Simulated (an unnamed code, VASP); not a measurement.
**Two plane-wave programs on La2O3**

```xyz
5
Lattice="3.9308 0.0000 0.0000 -1.9654 3.4042 0.0000 0.0000 0.0000 6.1120" Properties=species:S:1:pos:R:3 pbc="T T T"
La    1.9654    1.1347    4.6070
La    0.0000    2.2694    1.5050
O     1.9654    1.1347    2.1643
O     0.0000    2.2694    3.9477
O     0.0000    0.0000    0.0000
```

Alike in both runs: task relaxation of cell and atoms; functional r2SCAN; k mesh 6 × 6 × 4; occupations gaussian, width 0.02 eV; no spin polarisation.

|  | VASP | unnamed code |
| --- | --- | --- |
| version | VASP 6.6.1 | unnamed code |
| potentials or method | VASP PAW PBE potentials, release 64 (La, O) | scalar-relativistic, plane waves, PAW |
| plane-wave cutoff (eV) | 600 | 500 |
| valence electrons in the cell | 40 | 40 |

|  | VASP | unnamed code | unnamed code less VASP |
| --- | --- | --- | --- |
| gap on the k mesh at the Fermi level, each at its own relaxed structure (eV) | 4.24 | 4.23 | -0.017 |
| relaxed volume (Å³/atom) | 16.36 | 16.43 | +0.069 |
| relaxed length of the cell vector where the two differ most in proportion (Å) | 6.116 | 6.126 | +0.0098 |

VASP's potentials were made for PBE, not for r2SCAN.

Neither program's run includes spin-orbit coupling.

Time and hardware:

|  | VASP | unnamed code |
| --- | --- | --- |
| wall time | not given | 6.1 s |
| run on | 1 core | 8 threads |
| processor | AMD EPYC 9R45 (Zen 5) | Intel Xeon 6975P-C (Granite Rapids) |
| launch command | `mpirun -np 1 vasp_std > vasp.out` | `dft run input.yaml --threads 8 --pin off --max-ram 22528MiB --backend cpu --events-out ev --progress --plain --runs-dir out` |

Each run was timed once on a shared host, so it is rough. The unnamed code's time covers its whole relaxation, of 7 steps. The unnamed code was a development build.
